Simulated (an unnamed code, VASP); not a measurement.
Given: the input of a run of VASP 6.6.1 on Al2O3.

File INCAR:

```
  PREC = Accurate
  ENCUT = 600
  EDIFF = 1E-6
  ISMEAR = -1
  SIGMA = 0.05
  LREAL = F
  LASPH = T
  NELM = 60
  ALGO = Normal
  ISIF = 3
  LWAVE = F
  LCHARG = F
  GGA = PE
  IVDW = 13
  IBRION = 2
  NSW = 60
  EDIFFG = -0.01
```

File KPOINTS:

```
Automatic mesh
0
Gamma
  11 11 3
```

The input POSCAR:

```
Al2O3
1.0
    2.8843249483      0.0000000000      0.0000000000
   -1.4421624742      2.4978986780      0.0000000000
    0.0000000000      0.0000000000      9.3367544600
Al O
2 3
Direct
    0.0000000000      0.0000000000      0.8500076700
    0.0000000000      0.0000000000      0.1499923300
    0.3333333333      0.6666666667      0.7776830800
    0.6666666667      0.3333333333      0.0000000000
    0.3333333333      0.6666666667      0.2223169200
```

Potentials or basis: VASP PAW PBE potentials, release 64 (Al, O).

Launch:

```sh
$ cat potpaw_PBE.64/Al/POTCAR potpaw_PBE.64/O/POTCAR > POTCAR
$ mpirun -np 1 vasp_std > vasp.out
```

Q: Translate it to the unnamed code. Potentials there: unnamed-code PAW.

A: As run (the cutoff follows the program's own potentials):

Contents of input.yaml:

```yaml
crystal:
  lattice:
    - [2.8843249483, 0.0, 0.0]
    - [-1.4421624742, 2.497898678, 0.0]
    - [0.0, 0.0, 9.33675446]
  atoms:
    - { symbol: Al, position: [0.0, 0.0, 0.85000767] }
    - { symbol: Al, position: [0.0, 0.0, 0.14999233] }
    - { symbol: O, position: [0.3333333333, 0.6666666667, 0.77768308] }
    - { symbol: O, position: [0.6666666667, 0.3333333333, 0.0] }
    - { symbol: O, position: [0.3333333333, 0.6666666667, 0.22231692] }
hamiltonian:
  xc: pbe
  pseudopotentials: { kind: paw }
  dispersion: d4
kpoints:
  mp_grid: { grid: [11, 11, 3] }
scf:
  occupations: { method: fermi_dirac, width: 0.05 }
output:
  forces: true
  stress: true
  eigenvalues: true
relax:
  f_tol: 0.01
  max_steps: 40
  cell: { stress_tol: 0.05 }
```

Potentials or basis: unnamed-code PAW.

Run with:

```sh
$ dft run input.yaml --threads 1 --pin off --max-ram 3584MiB --backend cpu --events-out ev --progress --plain --runs-dir out
```

Both were run:

|  | VASP | unnamed code | unnamed code less VASP |
| --- | --- | --- | --- |
| gap on the k mesh at the Fermi level, each at its own relaxed structure (eV) | 4.56 | 4.57 | +0.012 |
| relaxed volume (Å³/atom) | 10.35 | 10.36 | +0.007 |
| relaxed cell length with the largest relative difference (Å) | 7.277 | 7.282 | +0.0055 |

Noted on VASP's run: the volume moved by over 15 %. Noted on the unnamed code's run: the volume moved by over 15 %; odd divisions of the mesh miss points on the zone boundary, where band edges often lie, so the gap on the mesh can be too wide; the plane-wave basis is chosen anew once the cell has moved, so the energies of steps on either side of that aren't comparable.

Time and hardware:

- unnamed code: 47 s of wall time on 2 threads of an Arm Neoverse V2, started by `dft run input.yaml --threads 2 --pin off --max-ram 5632MiB --backend cpu --events-out ev --progress --plain --runs-dir out`.

Each time is that of a single run on a shared host, so it is rough. The unnamed code's time covers its whole relaxation, of 17 steps. The unnamed code was a development build. These times show the scale of the cost.
